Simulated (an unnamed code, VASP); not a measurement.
# GeCl2 in VASP and in the unnamed code

Contents of POSCAR:

```
GeCl2
1.0
    0.0000000000      5.8162119127      5.8162119127
    5.8162119127      0.0000000000      5.8162119127
    5.8162119127      5.8162119127      0.0000000000
Ge Cl
2 4
Direct
    0.2500000000      0.2500000000      0.2500000000
    0.0000000000      0.0000000000      0.0000000000
    0.1250000000      0.1250000000      0.1250000000
    0.1250000000      0.1250000000      0.6250000000
    0.1250000000      0.6250000000      0.1250000000
    0.6250000000      0.1250000000      0.1250000000
```

The input INCAR.step1:

```
PREC = Accurate
ENCUT = 520
ISMEAR = 0
SIGMA = 0.02
LREAL = False
LASPH = True
NELM = 80
NBANDS = 37
GGA = PE
ALGO = Normal
EDIFF = 1E-4
LWAVE = True
LCHARG = False
```

File INCAR.step2:

```
PREC = Accurate
ENCUT = 520
EDIFF = 1E-7
ISMEAR = 0
SIGMA = 0.02
LREAL = False
LASPH = True
NELM = 80
ALGO = Normal
ISIF = 2
LWAVE = False
LCHARG = True
METAGGA = R2SCAN
LMIXTAU = True
LELF = True
LVHAR = True
NBANDS = 37
ISTART = 1
```

KPOINTS

```
Automatic mesh
0
Gamma
  6 6 6
```

Input for the unnamed code:

```yaml
crystal:
  lattice:
    - [0.0, 5.8162119127, 5.8162119127]
    - [5.8162119127, 0.0, 5.8162119127]
    - [5.8162119127, 5.8162119127, 0.0]
  atoms:
    - { symbol: Ge, position: [0.25, 0.25, 0.25] }
    - { symbol: Ge, position: [0.0, 0.0, 0.0] }
    - { symbol: Cl, position: [0.125, 0.125, 0.125] }
    - { symbol: Cl, position: [0.125, 0.125, 0.625] }
    - { symbol: Cl, position: [0.125, 0.625, 0.125] }
    - { symbol: Cl, position: [0.625, 0.125, 0.125] }
basis:
  ecutwfc: 500
kpoints:
  mp_grid: { grid: [6, 6, 6] }
  band_path:
    path:
      - [[0.0, 0.0, 0.0], [0.5, 0.0, 0.5], [0.625, 0.25, 0.625]]
      - [[0.375, 0.375, 0.75], [0.0, 0.0, 0.0], [0.5, 0.5, 0.5], [0.5, 0.25, 0.75], [0.5, 0.0, 0.5]]
    npoints: 14
hamiltonian:
  xc: r2scan
scf:
  occupations: { method: gaussian, width: 0.02 }
  n_extra_bands: 15
output:
  forces: true
  stress: true
  eigenvalues: true
  populations: true
  dos: { projected: true, de: 0.02, nscf_kmesh: { grid: [9, 9, 9] } }
  bader: true
  write_density: true
  write_potential: true
  elf: true
  volumetric_format: npy
```

Alike in both runs: task single point; functional r2SCAN; k mesh 6 × 6 × 6; occupations gaussian, width 0.02 eV; no spin polarisation.

|  | VASP | unnamed code |
| --- | --- | --- |
| version | VASP 6.6.1 | unnamed code |
| potentials or method | VASP PAW PBE potentials, release 64 (Ge_d, Cl) | scalar-relativistic, plane waves, PAW |
| plane-wave cutoff (eV) | 520 | 500 |
| valence electrons in the cell | 56 | 56 |

```csv
,VASP,unnamed code,unnamed code less VASP
gap on the k mesh at the Fermi level (eV),0.69,0.68,-0.012
least direct gap on the mesh (eV),0.69,0.68,-0.012
pressure (GPa),-0.3,-0.3,+0.05
```

VASP's potentials were made for PBE, not for r2SCAN. The functional is the same, so the differences come from potentials, cutoffs and numerics. The unnamed code's warnings: xc potential rough in thin density.

Time and hardware:

- unnamed code: 212 s of wall time on 1 thread of an Arm Neoverse V1, started by `dft run input.yaml --threads 1 --pin off --max-ram 2048MiB --backend cpu --events-out ev --progress --plain --runs-dir out`.

Each time is that of a single run on a shared host, so it is rough. A run may also have computed things that aren't shown. The unnamed code was a development build.
